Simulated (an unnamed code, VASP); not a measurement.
One calculation of NaB2, two programs

```
CELL_PARAMETERS angstrom
0.00000 3.50840 3.50840
3.50840 0.00000 3.50840
3.50840 3.50840 0.00000
ATOMIC_POSITIONS crystal
Na 0.25000 0.25000 0.25000
Na 0.50000 0.50000 0.50000
B 0.91641 0.91641 0.91641
B 0.91641 0.91641 0.25078
B 0.91641 0.25078 0.91641
B 0.25078 0.91641 0.91641
```

Alike in both runs: task relaxation of cell and atoms; functional PBE; k mesh 4 × 4 × 4; occupations gaussian, width 0.1 eV; no spin polarisation.

```csv
,VASP,unnamed code
version,VASP 6.6.1,unnamed code
potentials or method,"VASP PAW PBE potentials, release 64 (Na_pv, B)","scalar-relativistic, plane waves, PAW"
plane-wave cutoff (eV),600,420
valence electrons in the cell,26,30
```

|  | VASP | unnamed code | unnamed code less VASP |
| --- | --- | --- | --- |
| gap on the k mesh at the Fermi level, each at its own relaxed structure (eV) | none | none | - |
| relaxed volume (Å³/atom) | 10.26 | 10.23 | -0.022 |
| relaxed length of the cell vector where the two differ most in proportion (Å) | 4.432 | 4.428 | -0.0032 |

A gap of «none» marks a metal or a gap that the smearing closes. VASP's potentials hold 26 valence electrons a cell and the unnamed code's 30, so a difference there can come from the potentials and not from the codes.

The k mesh is coarse, so the values compare programs but aren't converged. Noted on VASP's run: the volume moved by over 15 %.

Time and hardware:

|  | VASP | unnamed code |
| --- | --- | --- |
| wall time | not given | 11 s |
| run on | 1 core | 1 thread |
| processor | Intel Xeon Platinum 8488C (Sapphire Rapids) | Arm Neoverse V2 |
| launch command | `mpirun -np 1 vasp_std > vasp.out` | `dft run input.yaml --threads 1 --pin off --max-ram 2560MiB --backend cpu --events-out ev --progress --plain --runs-dir out` |

Each time is that of a single run on a host shared with other jobs, which can slow it. The unnamed code's time covers its whole relaxation, of 8 steps. The unnamed code was a development build. These times show the scale of the cost.
